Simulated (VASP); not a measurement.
ZnSe (zinc blende type): single point with PBE

ZnSe (zinc blende type):

```
Zn Se
1.0
     0.00000    2.87000    2.87000
     2.87000    0.00000    2.87000
     2.87000    2.87000    0.00000
Zn Se
1 1
Direct
  0.00604 0.00604 0.00604
  0.25000 0.25000 0.25000
```

```yaml
Program: VASP 6.6.1
Task: single point
Functional: PBE
Potentials_or_basis: VASP PAW PBE potentials, release 64 (Zn, Se)
Cutoff: 500 eV
k_mesh: 4 × 4 × 4
Occupations: fermi-dirac, width 0.05 eV
Spin: no spin polarisation
Dipole_correction: no
Further_INCAR_settings: ALGO = Normal; EDIFF = 1e-06; NBANDS = 16
```

```
Pressure               : 0.4 GPa
Largest force          : 0.340 eV/Å
Band gap on the k mesh : 1.09 eV
```

Forces on the atoms (eV/Å):
```
Zn  -0.197 -0.197 -0.197
Se   0.197  0.197  0.197
```

Stress tensor (GPa, compression positive):
```
0.39 0.60 0.60
0.60 0.39 0.60
0.60 0.60 0.39
```

Levels at points of the mesh, in eV from the valence-band top:
| k point | band 7 | band 8 | band 9 | band 10 | band 11 | band 12 |
| --- | --- | --- | --- | --- | --- | --- |
| (0.00, 0.00, 0.00) | -0.13 | 0.00 | 0.00 | 1.09 | 5.72 | 5.72 |
| (0.50, 0.00, 0.00) | -4.99 | -0.94 | -0.76 | 2.38 | 6.14 | 6.47 |
| (0.50, 0.50, 0.50) | -5.18 | -0.87 | -0.87 | 2.53 | 6.39 | 6.39 |
| (0.50, 0.50, 0.00) | -4.65 | -2.11 | -2.08 | 2.99 | 3.41 | 10.42 |

It took 15 s on 1 thread of Intel(R) Xeon(R) Processor (Emerald Rapids) (shared host), peak memory 0.16 GiB.

Caveat: the k points lie up to 0.47 Å⁻¹ apart.
